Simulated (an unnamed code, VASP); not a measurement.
**Two plane-wave programs on SiO2**

```
CELL_PARAMETERS angstrom
4.98200 0.00000 0.00000
0.00000 4.98200 0.00000
0.00000 0.00000 6.96300
ATOMIC_POSITIONS crystal
Si 0.29897 0.29897 0.00000
Si 0.20103 0.79897 0.25000
Si 0.70103 0.70103 0.50000
Si 0.79897 0.20103 0.75000
O 0.23989 0.10347 0.17813
O 0.39653 0.73989 0.42813
O 0.76011 0.89653 0.67813
O 0.60347 0.26011 0.92813
O 0.73989 0.39653 0.57187
O 0.89653 0.76011 0.32187
O 0.26011 0.60347 0.07187
O 0.10347 0.23989 0.82187
```

Alike in both runs: task relaxation of the atoms; functional r2SCAN; k mesh 6 × 6 × 4; occupations fermi-dirac, width 0.01 eV; no spin polarisation.

|  | VASP | unnamed code |
| --- | --- | --- |
| version | VASP 6.6.1 | unnamed code |
| potentials or method | VASP PAW PBE potentials, release 64 (Si, O) | plane-wave PAW, scalar-relativistic |
| plane-wave cutoff (eV) | 520 | 500 |
| valence electrons in the cell | 64 | 64 |

|  | VASP | unnamed code | unnamed code less VASP |
| --- | --- | --- | --- |
| gap on the k mesh at the Fermi level, each at its own relaxed structure (eV) | 6.34 | 6.34 | +0.001 |

VASP's potentials were made for PBE, not for r2SCAN. The unnamed code's warnings: stress scf threshold loose.

Cost of the runs:

- unnamed code: 189 s of wall time on 1 thread of an Arm Neoverse V2, started by `dft run input.yaml --threads 1 --pin off --max-ram 3072MiB --backend cpu --events-out ev --progress --plain --runs-dir out`.

Each run was timed once on a shared host, so it is rough. The unnamed code's time covers its whole relaxation, of 4 steps. The unnamed code was a development build.
